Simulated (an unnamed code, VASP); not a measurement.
# GaP: VASP beside the unnamed code

```
Ga P
1.0
     3.88121    0.00000    0.00000
    -1.94060    3.36122    0.00000
     0.00000    0.00000   18.29361
Ga P
2 2
Direct
  0.33333 0.66667 0.26768
  0.00000 0.00000 0.53864
  0.66667 0.33333 0.24599
  0.66667 0.33333 0.51695
```

Alike in both runs: task single point; functional PBE; dispersion D3(BJ); k mesh 9 × 9 × 1; occupations gaussian, width 0.05 eV; no spin polarisation.

|  | VASP | unnamed code |
| --- | --- | --- |
| version | VASP 6.6.1 | unnamed code |
| potentials or method | VASP PAW PBE potentials, release 64 (Ga_d, P), cutoff 400 eV | scalar-relativistic, plane waves, PAW |
| valence electrons in the cell | 36 | 36 |

```tsv
	VASP	unnamed code	unnamed code less VASP
gap on the k mesh at the Fermi level (eV)	0.98	0.96	-0.015
least direct gap on the mesh (eV)	1.39	1.38	-0.010
rms of the force components (eV/Å)	0.020	0.019	-0.0006
```

Cost of the runs:

|  | VASP | unnamed code |
| --- | --- | --- |
| wall time | not given | 7.1 s |
| run on | 1 core | 1 thread |
| processor | Intel Xeon 8259CL | AMD EPYC 7R43 (Zen 3) |
| launch command | `mpirun -np 1 vasp_std > vasp.out` | `dft run input.yaml --threads 1 --pin off --max-ram 3072MiB --backend cpu --events-out ev --progress --plain --runs-dir out` |

Each time is that of a single run on a host shared with other jobs, which can slow it. A time includes anything else that the run computed. The unnamed code was a development build. These times show the scale of the cost.
